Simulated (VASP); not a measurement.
# SnO2 in VASP: a series of runs

The runs below take SnO2 through single point, with PBE.

Everything below comes from runs of VASP 6.6.1. Logs are shortened: lines on timing, memory, paths and dates and some standing lists are left out, and cuts for length are marked.

### 1 The cell of the first run

The typed cell holds 6 atoms: a = 4.777 Å, b = 4.777 Å, c = 3.306 Å, α = 90.00°, β = 90.00°, γ = 90.00°.

### 2 Single point, PBE

INCAR

```
SYSTEM = SnO2
ALGO = Normal ; EDIFF = 1E-6
ENCUT = 520 ; GGA = PE
ISIF = 2 ; ISMEAR = 0
LASPH = .TRUE. ; LCHARG = .TRUE.
LELF = .TRUE. ; LREAL = .FALSE.
LVHAR = .TRUE. ; LWAVE = .FALSE.
NBANDS = 35 ; NELM = 100
PREC = Accurate ; SIGMA = 0.05
```

KPOINTS

```
k-points
0
G
  6 6 8
  0 0 0
```

POSCAR

```
SnO2
1.0
    4.7774634334      0.0000000000      0.0000000000
    0.0000000000      4.7774769549      0.0000000000
    0.0000000000      0.0000000000      3.3064824423
Sn O
2 4
Direct
    0.5000000000      0.5000000000      0.5000000000
    0.0000000000      0.0000000000      0.0000000000
    0.3431888489      0.3432467413      0.0000000000
    0.8431888489      0.1567532587      0.5000000000
    0.1568111511      0.8432467413      0.5000000000
    0.6568111511      0.6567532587      0.0000000000
```

Potentials or basis: VASP PAW PBE potentials, release 64 (Sn_d, O).

On the command line:

```bash
cat potpaw_PBE.64/Sn_d/POTCAR potpaw_PBE.64/O/POTCAR > POTCAR
mpirun -np 1 vasp_std > vasp.out
```

OUTCAR:

```text
SYSTEM = SnO2
   EDIFF = 1E-6
   ENCUT = 520
   GGA = PE
   ISIF = 2
   ISMEAR = 0
   LASPH = .TRUE.
   LREAL = .FALSE.
   NELM = 100
   PREC = Accurate

 ion  position               nearest neighbor table
   1  0.500  0.500  0.500-   3 1.96   6 1.96   3 1.96   6 1.96   5 2.32   4 2.32
   2  0.000  0.000  0.000-   4 1.96   5 1.96   4 1.96   5 1.96   3 2.32   6 2.32
   3  0.343  0.343  0.000-   1 1.96   1 1.96   2 2.32
   4  0.843  0.157  0.500-   2 1.96   2 1.96   1 2.32
   5  0.157  0.843  0.500-   2 1.96   2 1.96   1 2.32
   6  0.657  0.657  0.000-   1 1.96   1 1.96   2 2.32

  LATTYP: Found a simple tetragonal cell.
 ALAT       =     4.7774634334
 C/A-ratio  =     0.6921000000

  Lattice vectors:

 A1 = (   4.7774634334,   0.0000000000,   0.0000000000)
 A2 = (   0.0000000000,   4.7774769549,   0.0000000000)
 A3 = (   0.0000000000,   0.0000000000,   3.3064824423)

Analysis of symmetry for initial positions (statically):
=====================================================================
 Subroutine PRICEL returns:
 Original cell was already a primitive cell.

 Routine SETGRP: Setting up the symmetry group for a
 simple tetragonal supercell.

 Subroutine GETGRP returns: Found  8 space group operations
 (whereof  4 operations were pure point group operations)
 out of a pool of 16 trial point group operations.

The static configuration has the point symmetry C_2h.
 The point group associated with its full space group is D_2h.

Analysis of symmetry for dynamics (positions and initial velocities):
=====================================================================
 Subroutine PRICEL returns:
 Original cell was already a primitive cell.

 Routine SETGRP: Setting up the symmetry group for a
 simple tetragonal supercell.

 Subroutine GETGRP returns: Found  8 space group operations
 (whereof  4 operations were pure point group operations)
 out of a pool of 16 trial point group operations.

The dynamic configuration has the point symmetry C_2h.
 The point group associated with its full space group is D_2h.

 Subroutine INISYM returns: Found  8 space group operations
 (whereof  4 operations are pure point group operations),
 and found     1 'primitive' translations

----------------------------------------------------------------------------------------

[... 99 lines left out ...]
   NELM   =    100;   NELMIN=  2; NELMDL= -5     # of ELM steps
   EDIFF  = 0.1E-05   stopping-criterion for ELM
   LREAL  =      F    real-space projection
   EDIFFG = 0.1E-04   stopping-criterion for IOM
   NSW    =      0    number of steps for IOM
   IBRION =     -1    ionic relax: 0-MD 1-quasi-New 2-CG
   NFREE  =      0    steps in history (QN), initial steepest desc. (CG)
   ISIF   =      2    stress and relaxation
   ISYM   =      2    0-nonsym 1-usesym 2-fastsym
   POTIM  = 0.5000    time-step for ionic-motion
   TEBEG  =    0.0;   TEEND  =   0.0 temperature during run
   PSTRESS=    0.0 pullay stress
   NELECT =      52.0000    total number of electrons
   NUPDOWN=      -1.0000    fix difference up-down
   EMIN   =  10.00;   EMAX   =-10.00  energy-range for DOS
   EFERMI =   0.00;   METHOD = LEGACY
   ISMEAR =     0;   SIGMA  =   0.05  broadening in eV -4-tet -1-fermi 0-gaus
   EFERMI_NEDOS =   21; number of points for ismear=-14 and -15
   IALGO  =     38    algorithm
   IMIX   =      4    mixing-type and parameters
     AMIX     =   0.40;   BMIX     =  1.00
     AMIX_MAG =   1.60;   BMIX_MAG =  1.00
  volume/ion in A,a.u.               =      12.58        84.88
  Fermi-wavevector in a.u.,A,eV,Ry     =   1.445956  2.732461 28.446926  2.090790
  Thomas-Fermi vector in A             =   2.564080
   LORBIT       =      0    0 simple, 1 ext, 2 COOP (PROOUT), +10 PAW based schemes
   GGA     = PE    functional components
   LHFCALC =     F    Hartree Fock is set to
   AEXX    =    0.0000 exact exchange contribution
   IVDW    =     0    specifies the selected vdW correction
   LEPSILON=     F    determine dielectric tensor
   LRPA    =     F    only Hartree local field effects (RPA)
 non-spin polarized calculation
 Gauss-broadening in eV      SIGMA  =   0.05
  energy-cutoff  :      520.00
  volume of cell :       75.47
 maximum number of plane-waves:      2064
   NGX = 17   NGY = 17   NGZ = 13

 number of electron      52.0000020 magnetization

 Free energy of the ion-electron system (eV)
  ---------------------------------------------------
  ext. energy  EPLUGINS =         0.00000000
  ---------------------------------------------------
  free energy    TOTEN  =       -34.30127803 eV

  energy without entropy =      -34.30127803  energy(sigma->0) =      -34.30127803

 E-fermi :   5.9793     XC(G=0): -10.9075

 val. band max:        5.7281427173   @ k =   0.0000   0.5000   0.5000
 cond. band min:       6.4330189835   @ k =   0.0000   0.0000   0.0000
 fundamental gap:      0.7048762662
 Fermi energy:         5.9793227732

 k-point     1 :       0.0000    0.0000    0.0000
  band No.  band energies     occupation
      1     -15.8074      2.00000
      2     -15.5596      2.00000
      3     -14.6279      2.00000
      4     -14.6279      2.00000
      5     -14.5468      2.00000
      6     -14.4889      2.00000
[... 901 lines left out ...]
     34      16.8031      0.00000
     35      18.3927      0.00000

 [... further k-points ...]

------------------------ aborting loop because EDIFF is reached ----------------------------------------

  FORCE on cell =-STRESS in cart. coord.  units (eV):
  Direction    XX          YY          ZZ          XY          YZ          ZX
  --------------------------------------------------------------------------------------
  -------------------------------------------------------------------------------------
  Total        8.0542245      8.0441833     11.1269780     -0.0000000      0.0000000      0.0000000
  in kB      170.9905534    170.7773812    236.2248707     -0.0000000      0.0000000      0.0000000
  external PRESSURE =     192.6642684 kB  Pullay stress =       0.0000000 kB

 VOLUME and BASIS-vectors are now :
 -----------------------------------------------------------------------------
  energy-cutoff  :      520.00
  volume of cell :       75.47
      direct lattice vectors                 reciprocal lattice vectors
     4.777463433  0.000000000  0.000000000     0.209316097  0.000000000  0.000000000
     0.000000000  4.777476955  0.000000000     0.000000000  0.209315505  0.000000000
     0.000000000  0.000000000  3.306482442     0.000000000  0.000000000  0.302436204

 POSITION                                       TOTAL-FORCE (eV/Angst)
 -----------------------------------------------------------------------------------
      2.38873      2.38874      1.65324         0.000000      0.000000      0.000000
      0.00000      0.00000      0.00000         0.000000      0.000000      0.000000
      1.63957      1.63985      0.00000        -4.804043     -4.803027     -0.000000
      4.02830      0.74889      1.65324        -4.804043      4.803027      0.000000
      0.74916      4.02859      1.65324         4.804043     -4.803027      0.000000
      3.13789      3.13762      0.00000         4.804043      4.803027      0.000000
 -----------------------------------------------------------------------------------
    total drift:                               -0.000000      0.000000      0.000000

  FREE ENERGIE OF THE ION-ELECTRON SYSTEM (eV)
  ---------------------------------------------------
  free  energy   TOTEN  =       -34.3012780319 eV

  energy  without entropy=      -34.3012780319  energy(sigma->0) =      -34.30127803
```

stdout:

```text
POSCAR found type information on POSCAR SnO
 POSCAR found :  2 types and       6 ions
 scaLAPACK will be used
 LDA part: xc-table for (Slater+PW92), standard interpolation
 POSCAR, INCAR and KPOINTS ok, starting setup
 FFT: planning ... GRIDC
 FFT: planning ... GRID_SOFT
 FFT: planning ... GRID
 WAVECAR not read
 entering main loop
```

Run time: 66 s. Hardware: 1 thread of Intel Xeon 6975P-C (Granite Rapids), shared host; peak memory 0.29 GiB.

What came out:

```
Free energy            : -34.3013 eV
Pressure               : 19.3 GPa
Largest force          : 6.793 eV/Å
Band gap on the k mesh : 0.70 eV (least direct gap 0.87 eV)
```

Forces in eV/Å, atoms in the order of the input:
```
Sn   0.000  0.000  0.000
Sn   0.000  0.000  0.000
O   -4.804 -4.803  0.000
O   -4.804  4.803  0.000
O    4.804 -4.803  0.000
O    4.804  4.803  0.000
```

Stress tensor (GPa, compression positive):
```
17.10  0.00  0.00
 0.00 17.08  0.00
 0.00  0.00 23.62
```

Levels at points of the mesh, in eV from the valence-band top:
```csv
k point,band 23,band 24,band 25,band 26,band 27,band 28,band 29,band 30
"(0.00, 0.00, 0.00)",-1.22,-0.37,-0.37,-0.16,0.70,3.86,6.13,6.13
"(0.50, 0.00, 0.00)",-1.22,-1.22,-0.86,-0.86,3.49,3.49,6.02,6.02
"(0.00, 0.50, 0.00)",-1.22,-1.22,-0.86,-0.86,3.49,3.49,6.02,6.02
"(0.50, 0.50, 0.00)",-0.81,-0.81,-0.66,-0.66,2.95,2.95,6.37,6.37
"(0.00, 0.00, 0.50)",-1.46,-1.46,-1.15,-1.15,6.50,6.50,8.23,8.23
"(0.50, 0.00, 0.50)",-1.07,-1.07,0.00,0.00,6.68,6.68,6.88,6.88
"(0.00, 0.50, 0.50)",-1.07,-1.07,0.00,0.00,6.68,6.68,6.88,6.88
"(0.50, 0.50, 0.50)",-1.21,-1.21,-0.83,-0.83,6.19,6.19,7.15,7.15
```

Caveat: the stress differs along the axes, from 17 to 24 GPa; semilocal functionals underestimate gaps, and a narrow one can read as zero; spin-orbit coupling is left out, which moves the levels of the heavy elements; forces of over 1 eV/Å act on the atoms, so gaps and moduli don't describe the material at rest.

### 3 Single point, PBE

INCAR

```
  PREC = Accurate
  ENCUT = 520
  EDIFF = 1E-7
  ISMEAR = 0
  SIGMA = 0.05
  LREAL = F
  LASPH = T
  NELM = 100
  ALGO = Normal
  ISIF = 2
  LWAVE = F
  LCHARG = F
  GGA = PE
  NBANDS = 35
```

KPOINTS

```
regular mesh
0
Gamma
  6 6 8
```

POSCAR

```
SnO2
1.0
    4.7774634334      0.0000000000      0.0000000000
    0.0000000000      4.7774769549      0.0000000000
    0.0000000000      0.0000000000      3.3064824423
Sn O
2 4
Direct
    0.5000000000      0.5000000000      0.5000000000
    0.0000000000      0.0000000000      0.0000000000
    0.3285422861      0.3286001785      0.0000000000
    0.8285422861      0.1713998215      0.5000000000
    0.1714577139      0.8286001785      0.5000000000
    0.6714577139      0.6713998215      0.0000000000
```

Potentials or basis: VASP PAW PBE potentials, release 64 (Sn_d, O).

On the command line:

```bash
cat potpaw_PBE.64/Sn_d/POTCAR potpaw_PBE.64/O/POTCAR > POTCAR
mpirun -np 1 vasp_std > vasp.out
```

Run time: 2.5 min. Hardware: 1 thread of Intel Xeon Platinum 8375C at 2.90GHz (Ice Lake), shared host; peak memory 0.29 GiB.

It converged, with:

```yaml
Free_energy: -36.3106 eV
Pressure: 7.7 GPa
Largest_force: 3.521 eV/Å
Band_gap_on_the_k_mesh: 0.82 eV
```

Forces in eV/Å, atoms in the order of the input:
```
Sn   0.000  0.000  0.000
Sn   0.000  0.000  0.000
O   -2.490 -2.490  0.000
O   -2.490  2.490  0.000
O    2.490 -2.490  0.000
O    2.490  2.490  0.000
```

Stress tensor (GPa, compression positive):
```
7.79 0.00 0.00
0.00 7.78 0.00
0.00 0.00 7.44
```

Levels at points of the mesh, in eV from the valence-band top:
```tsv
k point	band 22	band 23	band 24	band 25	band 26	band 27	band 28	band 29	band 30	band 31
(0.00, 0.00, 0.00)	-1.18	-1.18	-0.53	-0.53	0.00	0.82	4.62	6.13	6.13	10.78
(0.50, 0.00, 0.00)	-1.39	-1.16	-1.16	-0.66	-0.66	3.77	3.77	6.33	6.33	9.81
(0.00, 0.50, 0.00)	-1.39	-1.16	-1.16	-0.66	-0.66	3.77	3.77	6.33	6.33	9.81
(0.50, 0.50, 0.00)	-1.25	-1.13	-1.13	-0.71	-0.71	3.60	3.60	6.76	6.76	10.04
(0.00, 0.00, 0.50)	-1.68	-1.39	-1.39	-1.33	-1.33	6.18	6.18	9.20	9.20	9.41
(0.50, 0.00, 0.50)	-1.63	-0.94	-0.94	-0.34	-0.34	6.51	6.51	7.39	7.39	9.94
(0.00, 0.50, 0.50)	-1.63	-0.94	-0.94	-0.34	-0.34	6.51	6.51	7.39	7.39	9.94
(0.50, 0.50, 0.50)	-1.68	-1.18	-1.18	-0.69	-0.69	5.57	5.57	7.86	7.86	10.09
```

Caveat: the cell stands under pressure; spin-orbit coupling is left out, which moves the levels of the heavy elements; forces of over 1 eV/Å act on the atoms, so gaps and moduli don't describe the material at rest.

[end of part 1 of 2]
